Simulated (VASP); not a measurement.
A run of VASP 6.6.1 is set up as follows.

INCAR

```
SYSTEM = Zr4O
PREC     = Accurate       ! precision mode
ENCUT    = 600            ! plane-wave cutoff, eV
EDIFF    = 1E-7           ! SCF threshold, eV
ISMEAR   = 0              ! smearing method
SIGMA    = 0.1            ! smearing width, eV
LREAL    = .FALSE.        ! projectors in reciprocal space
LASPH    = .TRUE.         ! aspherical terms in the spheres
NELM     = 120            ! most SCF steps
ALGO     = Normal         ! electronic algorithm
ISIF     = 3              ! what is computed and relaxed
LWAVE    = .FALSE.        ! write WAVECAR
LCHARG   = .FALSE.        ! write CHGCAR
GGA      = PE             ! functional
IBRION   = 2              ! ionic algorithm
NSW      = 90             ! ionic steps
EDIFFG   = -0.04          ! ionic threshold
GGA_COMPAT= .FALSE.      
NELMIN   = 4
```

The input KPOINTS:

```
regular mesh
0
G
  4 4 4
  0 0 0
```

The input POSCAR:

```
Zr4O
1.0
    4.1528122100      0.0000000000      0.0000000000
    0.0000000000      4.1528122100      0.0000000000
    0.0000000000      0.0000000000      4.1528122100
Zr O
4 1
Direct
    0.5000000000      0.5000000000      0.5000000000
    0.0000000000      0.5000000000      0.5000000000
    0.5000000000      0.0000000000      0.5000000000
    0.5000000000      0.5000000000      0.0000000000
    0.0000000000      0.0000000000      0.0000000000
```

Potentials or basis: VASP PAW PBE potentials, release 64 (Zr_sv, O).

Run with:

```console
$ cat potpaw_PBE.64/Zr_sv/POTCAR potpaw_PBE.64/O/POTCAR > POTCAR
$ mpirun -np 1 vasp_std > vasp.out
```

Problem. What does it give for the space group after relaxing (to 0.05 Å)?

Solution. Pm-3m (No. 221).

Problem. Predict the relaxed cell.

Solution. a = 5.089 Å, b = 5.089 Å, c = 5.089 Å, α = 90.00°, β = 90.00°, γ = 90.00°.

Problem. Predict the relaxed volume.

Solution. 26.36 Å³/atom.

Problem. What does it give for the band gap on the k mesh?

Solution. Zero (band 27 reaches 5.63 eV, above the bottom of band 28 at 4.75 eV).

Step by step:
```tsv
step	energy change (eV)	largest force (eV/Å)	pressure (GPa)	volume (Å³)
1	0.0000	0.0000	116.24	71.62
2	-4.8715	0.0000	-15.37	242.37
3	-12.6814	0.0000	-1.49	135.11
4	-12.6938	0.0000	-0.68	133.29
5	-12.6969	0.0000	0.01	131.80
```

Caveat: the k points lie up to 0.31 Å⁻¹ apart in the final cell; the volume moved by over 15 % at a fixed basis, so the end points are rough.

Time and hardware: the PBE cell relaxation behind this (5 atoms in its input) took 4.4 min (wall time) on one MPI rank of Intel Xeon 6975P-C. The host was shared, so the time is rough.
